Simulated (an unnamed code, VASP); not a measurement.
# Nb2MoN3: VASP beside the unnamed code

```
Nb Mo N
1.0
     5.08244    0.00003    0.00009
    -2.54120    4.40151    0.00000
     0.00003    0.00002    5.72647
Nb Mo N
4 2 6
Direct
  0.33333 0.66667 0.50000
  0.33333 0.66667 0.00000
  0.66667 0.33333 0.50000
  0.66667 0.33333 0.00000
  0.00000 0.99999 0.50000
  0.99999 0.00000 0.00000
  0.33230 0.00000 0.25000
  0.33230 0.00000 0.75000
  0.66770 0.66770 0.25000
  0.66771 0.66770 0.75000
  0.00000 0.33230 0.25000
  0.00000 0.33230 0.75000
```

Change from the starting cell: cell x2, atoms moved at random (sigma 0.1 Å) and cell strained at random (1.5 %), then relaxed without symmetry.

Alike in both runs: functional PBE; k mesh 6 × 6 × 4; occupations gaussian, width 0.2 eV; no spin polarisation.

The unnamed code relaxed the structure, and its values are those at the end. VASP's run is a single point on that final structure, the one shown.

|  | VASP | unnamed code |
| --- | --- | --- |
| version | VASP 6.6.1 | unnamed code |
| potentials or method | VASP PAW PBE potentials, release 64 (Nb_sv, Mo_sv, N) | scalar-relativistic, plane waves, PAW |
| plane-wave cutoff (eV) | 600 | 420 |
| valence electrons in the cell | 110 | 110 |

VASP gave:

```
gap on the k mesh at the Fermi level (eV) : none
pressure (GPa)                            : -0.3
rms of the force components (eV/Å)        : 0.012
```

Q: Which values does the unnamed code return?

A: gap on the k mesh at the Fermi level (eV): none; pressure (GPa): 0.0; rms of the force components (eV/Å): 0.000.

A gap of «none» marks a metal or a gap that the smearing closes. The functional is the same, so the differences come from potentials, cutoffs and numerics.

How long it took:

- unnamed code: 5.3 min of wall time on 1 thread of an Intel Xeon Platinum 8488C (Sapphire Rapids), started by `dft run input.yaml --threads 1 --pin off --max-ram 2560MiB --backend cpu --events-out ev --progress --plain --runs-dir out`.

Each run was timed once on a host shared with other jobs, which can slow it. The unnamed code's time covers its whole relaxation, of 7 steps. The unnamed code was a development build. These times show the scale of the cost.
